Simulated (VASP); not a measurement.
# Be: single point with PBE+D3(BJ)

Be:

```
Be
1.0
     2.21510    0.00000    0.00000
    -1.10755    1.91833    0.00000
     0.00000    0.00000    3.49844
Be
2
Direct
  0.33333 0.66667 0.25000
  0.66667 0.33333 0.75000
```

```yaml
Program: VASP 6.6.1
Task: single point
Functional: PBE
Dispersion: D3(BJ)
Potentials_or_basis: VASP PAW PBE potentials, release 64 (Be)
Cutoff: 600 eV
k_mesh: 21 × 21 × 12
Occupations: fermi-dirac, width 0.15 eV
Spin: no spin polarisation
Dipole_correction: no
Further_INCAR_settings: ALGO = Normal; EDIFF = 1e-06; NBANDS = 9
```

```
Pressure                   : 0.2 GPa
Band gap on the k mesh     : zero (bands 2 and 3 overlap by 2.15 eV)
Dispersion energy per atom : -0.379 eV
```

Levels at points of the mesh, in eV from the Fermi level:
```tsv
k point	band 1	band 2	band 3	band 4	band 5	band 6
(0.00, 0.00, 0.00)	-11.75	-4.75	1.22	16.80	16.80	19.75
(0.00, 0.00, 0.50)	-9.54	-9.54	11.09	11.09	18.53	18.53
```

Wall time 17 s on 1 thread of Intel Xeon 8481C (shared host), peak memory 0.17 GiB.
